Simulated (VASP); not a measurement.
A run of VASP 6.6.1 is set up as follows.

Contents of INCAR:

```
SYSTEM = BaTiO3
PREC = Accurate ; ENCUT = 1000
EDIFF = 1E-8 ; ISMEAR = -1
SIGMA = 0.05 ; LREAL = .FALSE.
LASPH = .TRUE. ; NELM = 120
ALGO = Normal ; ISIF = 2
LWAVE = .FALSE. ; LCHARG = .FALSE.
GGA = PE ; LEFG = .TRUE.
NBANDS = 28 ; GGA_COMPAT = .FALSE.
```

The input KPOINTS:

```
regular mesh
0
G
  8 8 8
  0 0 0
```

POSCAR

```
BaTiO3
1.0
    4.0874460000      0.0000000000      0.0000000000
    0.0000000000      4.0874460000      0.0000000000
    0.0000000000      0.0000000000      4.0073000000
Ba Ti O
1 1 3
Direct
    0.5000000000      0.5000000000      0.5000000000
    0.0000000000      0.0000000000      0.0000000000
    0.5000000000      0.0000000000      0.0000000000
    0.0000000000      0.5000000000      0.0000000000
    0.0000000000      0.0000000000      0.5000000000
```

Potentials or basis: VASP PAW PBE potentials, release 64 (Ba_sv, Ti_sv, O_h).

The run is started by

```console
$ cat potpaw_PBE.64/Ba_sv/POTCAR potpaw_PBE.64/Ti_sv/POTCAR potpaw_PBE.64/O_h/POTCAR > POTCAR
$ mpirun -np 1 vasp_std > vasp.out
```

What does it give for the band gap on the k mesh?

1.63 eV (least direct gap 1.81 eV).

What does it give for the pressure?

-3.0 GPa.

Stress tensor (GPa, compression positive):
```
-4.07  0.00  0.00
 0.00 -4.07  0.00
 0.00  0.00 -0.79
```

Caveat: the cell differs from its parent crystal (equal xx and yy strain of +2 %); without QUAD_EFG the Cq values of the log hold for a quadrupole moment of 1 mb, not for the nuclei; spin-orbit coupling is left out, which moves the levels of the heavy elements. A k mesh can miss the band edges.

Timing: the VASP run behind this (5 atoms in its input) took 3.7 min of wall time on one MPI rank of AMD EPYC 9R45 (Zen 5). The host was shared with other jobs, which can slow a run.
